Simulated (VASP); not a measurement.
Here is a VASP 6.6.1 calculation.

INCAR

```
ALGO = Normal ; EDIFF = 1E-6
ENCUT = 520 ; GGA = PE
GGA_COMPAT = False ; ISIF = 2
ISMEAR = 1 ; LASPH = True
LCHARG = False ; LREAL = False
LWAVE = False ; NBANDS = 48
NELM = 120 ; PREC = Accurate
SIGMA = 0.079
```

Contents of KPOINTS:

```
k-points
0
Gamma
  3 3 3
```

The input POSCAR:

```
SrBi2O6
1.0
    2.8392800000      4.8864120000     -0.0161820000
   -2.7564010000      4.8385620000     -0.0465560000
    0.0292740000     -0.0349100000      5.4184270000
Sr Bi O
1 2 6
Direct
    0.0112418319      0.9827430470      0.9911597038
    0.3213075979      0.3374141533      0.4879576772
    0.6749087144      0.6477073065      0.4830994372
    0.6471446089      0.3400087079      0.2638039674
    1.0027438789      0.6330929883      0.2751761127
    0.3829738323      0.9898916652      0.2760276514
    1.0301458979      0.3682624853      0.7119777842
    0.3395418404      0.6268100074      0.6985507478
    0.5561985636      0.0668785632      0.7322088133
```

Potentials or basis: VASP PAW PBE potentials, release 64 (Sr_sv, Bi_d, O).

The run is started by

```sh
$ cat potpaw_PBE.64/Sr_sv/POTCAR potpaw_PBE.64/Bi_d/POTCAR potpaw_PBE.64/O/POTCAR > POTCAR
$ mpirun -np 1 vasp_std > vasp.out
```

Problem. Predict the band gap on the k mesh.

Solution. 0.85 eV (least direct gap 0.93 eV).

Problem. Estimate the largest force.

Solution. 4.205 eV/Å.

Problem. What does it give for the pressure?

Solution. 5.8 GPa.

Stress tensor (GPa, compression positive):
```
 6.38  0.63  1.80
 0.63  5.55 -0.46
 1.80 -0.46  5.48
```

Caveat: the k points lie up to 0.43 Å⁻¹ apart; spin-orbit coupling is left out, which moves the levels of the heavy elements; forces of over 1 eV/Å act on the atoms, so gaps and moduli don't describe the material at rest. A k mesh can miss the band edges.

Cost: the PBE single point behind this (9 atoms in its input) took 2.7 min of wall time on one MPI rank of Intel Xeon (Emerald Rapids). The host was shared with other jobs.
